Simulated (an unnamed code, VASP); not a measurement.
## NbAs: VASP beside the unnamed code

The input POSCAR:

```
NbAs
1.0
    0.0000000000      2.9067815011      2.9067815011
    2.9067815011      0.0000000000      2.9067815011
    5.8135630022      5.8135630022      0.0000000000
Nb As
2 2
Direct
    1.0000000000      0.0000000000      0.0000000000
    1.0000000000      0.0000000000      0.5000000000
    0.2500000000      0.2500000000      0.1250000000
    0.2500000000      0.2500000000      0.6250000000
```

File INCAR.step1:

```
  PREC = Accurate
  ENCUT = 520
  ISMEAR = 0
  SIGMA = 0.1
  LREAL = F
  LASPH = T
  NELM = 150
  ISPIN = 2
  MAGMOM = 1 -1 0 0
  LMAXMIX = 4
  NBANDS = 30
  GGA = PE
  ALGO = Normal
  EDIFF = 1E-4
  LWAVE = T
  LCHARG = F
  KPAR = 4
```

File INCAR.step2:

```
  PREC = Accurate
  ENCUT = 520
  EDIFF = 1E-7
  ISMEAR = 0
  SIGMA = 0.1
  LREAL = F
  LASPH = T
  NELM = 150
  ALGO = Normal
  ISIF = 2
  LWAVE = F
  LCHARG = T
  ISPIN = 2
  MAGMOM = 1 -1 0 0
  LORBIT = 11
  LMAXMIX = 4
  METAGGA = R2SCAN
  LMIXTAU = T
  LVHAR = T
  NBANDS = 30
  ISTART = 1
  KPAR = 4
```

The input KPOINTS:

```
Automatic mesh
0
Gamma
  12 12 6
```

Input for the unnamed code:

```yaml
crystal:
  lattice:
    - [0.0, 2.9067815011, 2.9067815011]
    - [2.9067815011, 0.0, 2.9067815011]
    - [5.8135630022, 5.8135630022, 0.0]
  atoms:
    - { symbol: Nb, position: [1.0, 0.0, 0.0], spin: 1.0 }
    - { symbol: As, position: [0.25, 0.25, 0.125] }
    - { symbol: Nb, position: [1.0, 0.0, 0.5], spin: -1.0 }
    - { symbol: As, position: [0.25, 0.25, 0.625] }
basis:
  ecutwfc: 500
kpoints:
  mp_grid: { grid: [12, 12, 6] }
hamiltonian:
  xc: r2scan
scf:
  occupations: { method: gaussian, width: 0.1 }
  lower_state_search: "off"
output:
  forces: true
  stress: true
  eigenvalues: true
  populations: true
magnetization:
  spin_polarized: true
```

Alike in both runs: task single point; functional r2SCAN; k mesh 12 × 12 × 6; occupations gaussian, width 0.1 eV; collinear spin.

```csv
,VASP,unnamed code
version,VASP 6.6.1,unnamed code
potentials or method,"VASP PAW PBE potentials, release 64 (Nb_sv, As)","scalar-relativistic, plane waves, PAW"
plane-wave cutoff (eV),520,500
valence electrons in the cell,36,56
```

The unnamed code gave:

```
gap on the k mesh at the Fermi level (eV)                     : none
pressure (GPa)                                                : 0.3
net moment per atom (μB)                                      : 0.00
size of the moment on the site where the two differ most (μB) : 0.63
```

Problem. Which values does VASP return?

Solution. gap on the k mesh at the Fermi level (eV): none; pressure (GPa): 0.2; net moment per atom (μB): 0.00; size of the moment on the site where the two differ most (μB): 0.75.

VASP's potentials were made for PBE, not for r2SCAN. Site moments also hang on the region over which each program counts them. A gap of «none» marks a metal or a gap that the smearing closes. With one functional, cell and mesh, what is left measures potentials, basis and numerics. VASP's potentials hold 36 valence electrons a cell and the unnamed code's 56, so a difference there can come from the potentials and not from the codes. The unnamed code's warnings: stability check not made.

How long it took:

|  | VASP | unnamed code |
| --- | --- | --- |
| wall time | not given | 173 s |
| run on | 4 cores (one MPI rank each) | 1 thread |
| processor | virtual AMD Turin | Intel Xeon Platinum 8259CL (Skylake/Cascade Lake) |
| launch command | `mpirun -np 4 vasp_std > vasp.out` | `dft run input.yaml --threads 1 --pin off --max-ram 2560MiB --backend cpu --events-out ev --progress --plain --runs-dir out` |

Each time is that of a single run on a host shared with other jobs, which can slow it. A time includes anything else that the run computed. The unnamed code was a development build. These times show the scale of the cost.
